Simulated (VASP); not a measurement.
The system is B2C.

```
CELL_PARAMETERS angstrom
-1.39738 1.39738 6.22228
1.39738 -1.39738 6.22228
1.39738 1.39738 -6.22228
ATOMIC_POSITIONS crystal
B 0.41670 0.91670 0.50000
B 0.08330 0.58330 0.50000
B 0.33330 0.33330 0.00000
B 0.66670 0.66670 0.00000
C 0.00000 0.00000 0.00000
C 0.75000 0.25000 0.50000
```

```yaml
Program: VASP 6.6.1
Task: relaxation of cell and atoms
Functional: PBE
Potentials_or_basis: VASP PAW PBE potentials, release 64 (B, C)
Cutoff: 600 eV
k_mesh: 8 × 8 × 8
Occupations: gaussian, width 0.2 eV
Spin: no spin polarisation
```

At the start: pressure -21.8 GPa; volume 8.10 Å³/atom.

Problem. How do energy, volume and symmetry change on relaxing?

Solution. Over 7 steps the energy falls by 432.9 meV/atom and the volume is 7.35 Å³/atom (-9.2 %); space group I4_1/amd (No. 141, to 0.1 Å) before and after.

The path:
| step | energy change (eV) | largest force (eV/Å) | pressure (GPa) | volume (Å³) |
| --- | --- | --- | --- | --- |
| 1 | 0.0000 | 3.6690 | -21.81 | 48.60 |
| 2 | -2.3286 | 1.1929 | 15.81 | 41.25 |
| 3 | -2.3307 | 0.9409 | 18.33 | 40.97 |
| 4 | -2.4952 | 1.1308 | 2.27 | 44.27 |
| 5 | -2.5613 | 0.4810 | 7.41 | 43.05 |
| 6 | -2.5744 | 0.3651 | -5.44 | 45.00 |
| 7 | -2.5972 | 0.0016 | 0.01 | 44.12 |

Final structure:
```
B C
1.0
    -1.36989    1.36989    5.87714
     1.36989   -1.36989    5.87714
     1.36989    1.36989   -5.87714
B C
4 2
Direct
  0.43513 0.93513 0.50000
  0.06487 0.56487 0.50000
  0.31487 0.31487 0.00000
  0.68513 0.68513 0.00000
  0.00000 0.00000 0.00000
  0.75000 0.25000 0.50000
```

Cost: the PBE cell relaxation behind this (6 atoms in its input) took 25 min (wall time) on one MPI rank of AMD EPYC 7R43 (Zen 3). The command was `mpirun -np 1 vasp_std > vasp.out`. The host was shared, so the time is rough.
